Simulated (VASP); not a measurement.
Write the native input for VASP 6.6.1 that does the following.

* Task: relaxation of cell and atoms
* Functional: PBE
* Potentials or basis: VASP PAW PBE potentials, release 64 (Tl_d, Br)
* Cutoff: 500 eV
* k mesh: 7 × 7 × 7
* Occupations: fermi-dirac, width 0.05 eV
* Spin: no spin polarisation
* Target pressure: 30 GPa
* Dipole correction: no
* Further INCAR settings: ALGO = Normal; EDIFF = 1e-07; IBRION = 2; EDIFFG = -0.01; NSW = 80; ISIF = 3

The structure of TlBr lies in POSCAR:

```
TlBr
1.0
    3.9800000000      0.0000000000      0.0000000000
    0.0000000000      3.9800000000      0.0000000000
    0.0000000000      0.0000000000      3.9800000000
Tl Br
1 1
Direct
    0.0000000000      0.0000000000      0.0000000000
    0.5000000000      0.5000000000      0.5000000000
```

These files were run (other wordings do the same):

INCAR

```
  PREC = Accurate
  ENCUT = 500
  EDIFF = 1E-7
  ISMEAR = -1
  SIGMA = 0.05
  LREAL = F
  LASPH = T
  NELM = 120
  ALGO = Normal
  ISIF = 3
  LWAVE = F
  LCHARG = F
  GGA = PE
  IBRION = 2
  NSW = 80
  EDIFFG = -0.01
  PSTRESS = 300.0
  GGA_COMPAT = F
  NELMIN = 4
```

KPOINTS

```
regular mesh
0
Gamma
  7 7 7
```

Potentials or basis: VASP PAW PBE potentials, release 64 (Tl_d, Br).

The run is started by

```console
$ cat potpaw_PBE.64/Tl_d/POTCAR potpaw_PBE.64/Br/POTCAR > POTCAR
$ mpirun -np 1 vasp_std > vasp.out
```

It gave:

* Relaxed volume: 20.91 Å³/atom
* Relaxed cell: a = 3.471 Å, b = 3.471 Å, c = 3.471 Å, α = 90.00°, β = 90.00°, γ = 90.00°
* Space group after relaxing (to 0.1 Å): Pm-3m (No. 221)
* Energy change on relaxing (the run minimises the enthalpy): +717.6 meV/atom
* Ionic steps: 16
* Pressure after relaxing: 30.0 GPa
* Band gap on the k mesh: 0.67 eV (least direct gap 1.89 eV)

Caveat: the cell is relaxed towards a set pressure, so the run minimises the enthalpy, not the energy; the volume moved by over 15 % at a fixed basis, so the end points are rough; spin-orbit coupling is left out, which moves the levels of the heavy elements; an odd mesh through Γ misses points on the zone boundary, where band edges can lie.

Run time: 5.6 min on 1 thread of Intel Xeon 8259CL, on a shared host, peak memory 0.16 GiB.
